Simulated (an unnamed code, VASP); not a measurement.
## W in VASP and in the unnamed code

Contents of INCAR:

```
PREC = Accurate
ENCUT = 520
EDIFF = 1E-6
ISMEAR = 1
SIGMA = 0.3
LREAL = F
LASPH = T
NELM = 60
ALGO = Normal
ISIF = 2
LWAVE = F
LCHARG = F
NBANDS = 13
```

The input KPOINTS:

```
Automatic mesh
0
Gamma
  14 14 14
```

File POSCAR:

```
W
1.0
   -1.5676867250      1.5676867250      1.5676867250
    1.5676867250     -1.5676867250      1.5676867250
    1.5676867250      1.5676867250     -1.5676867250
W
1
Direct
    0.0000000000      0.0000000000      0.0000000000
```

Input for the unnamed code:

```yaml
crystal:
  lattice:
    - [-1.567686725, 1.567686725, 1.567686725]
    - [1.567686725, -1.567686725, 1.567686725]
    - [1.567686725, 1.567686725, -1.567686725]
  atoms:
    - { symbol: W, position: [0.0, 0.0, 0.0] }
hamiltonian:
  xc: lda
  pseudopotentials:
    kind: paw
    paw:
      W: "pseudopotentials/W.paw"
basis:
  ecutwfc: 420
  fft_grid_basis: typed
kpoints:
  mp_grid: { grid: [14, 14, 14], shift: [0, 0, 0] }
magnetization:
  spin_polarized: false
scf:
  occupations: { method: cold, width: 0.3 }
  lower_state_search: "off"
output:
  stress: true
```

Alike in both runs: task single point; functional LDA; k mesh 14 × 14 × 14; no spin polarisation.

```csv
,VASP,unnamed code
version,VASP 6.6.1,unnamed code
potentials or method,"VASP PAW LDA potentials, release 64 (W_sv), cutoff 520 eV","plane waves (420 eV) with PAW, scalar-relativistic"
occupations,"methfessel-paxton of order 1, width 0.3 eV","cold, width 0.3 eV"
valence electrons in the cell,14,14
```

|  | VASP | unnamed code | unnamed code less VASP |
| --- | --- | --- | --- |
| pressure (GPa) | 1.9 | -0.1 | -2.00 |

LDA's correlation is that of Perdew and Zunger in VASP and of Perdew and Wang (1992) in the unnamed code.

Neither program's run includes spin-orbit coupling.

Run times:

|  | VASP | unnamed code |
| --- | --- | --- |
| wall time | not given | 0.52 s |
| run on | 1 core | 2 threads |
| processor | AMD EPYC 7R43 (Zen 3) | Arm Neoverse V2 |
| launch command | `mpirun -np 1 vasp_std > vasp.out` | `dft run input.yaml --threads 2 --pin off --max-ram 5120MiB --backend cpu --events-out ev --progress --plain --runs-dir out` |

Each run was timed once on a host shared with other jobs, which can slow it. A run may also have computed things that aren't shown. The unnamed code was a development build. These times show the scale of the cost.
